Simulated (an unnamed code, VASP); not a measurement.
**Two plane-wave programs on Pb**

```
Pb
1.0
     0.00000    2.47502    2.47502
     2.47502    0.00000    2.47502
     2.47502    2.47502    0.00000
Pb
1
Cartesian
  0.0000 0.0000 0.0000
```

Alike in both runs: task relaxation of cell and atoms; functional RPBE; dispersion D3(BJ); k mesh 9 × 9 × 9; occupations fermi-dirac, width 0.05 eV; no spin polarisation.

```csv
,VASP,unnamed code
version,VASP 6.6.1,unnamed code
potentials or method,"VASP PAW PBE potentials, release 64 (Pb_d)",unnamed-code PAW
plane-wave cutoff (eV),500,420
valence electrons in the cell,14,14
```

|  | VASP | unnamed code | unnamed code less VASP |
| --- | --- | --- | --- |
| gap on the k mesh at the Fermi level, each at its own relaxed structure (eV) | none | none | - |
| relaxed volume (Å³/atom) | 22.90 | 22.91 | +0.012 |
| relaxed cell length with the largest relative difference (Å) | 3.187 | 3.188 | +0.0006 |

VASP's potentials were made for PBE, not for RPBE. A gap of «none» marks a metal or a gap that the smearing closes.

Neither program's run includes spin-orbit coupling. Noted on VASP's run: the volume moved by over 15 %. Noted on the unnamed code's run: the volume moved by over 15 %; the plane-wave basis is chosen anew once the cell has moved, so the energies of steps on either side of that aren't comparable.

Time and hardware:

|  | VASP | unnamed code |
| --- | --- | --- |
| wall time | not given | 1.1 s |
| run on | 1 core | 2 threads |
| processor | Intel Xeon Platinum 8259CL (Skylake/Cascade Lake) | AMD EPYC 9B45 (Zen 5) |
| launch command | `mpirun -np 1 vasp_std > vasp.out` | `dft run input.yaml --threads 2 --pin off --max-ram 5120MiB --backend cpu --events-out ev --progress --plain --runs-dir out` |

Each run was timed once on a shared host, so it is rough. The unnamed code's time covers its whole relaxation, of 6 steps. The unnamed code was a development build.
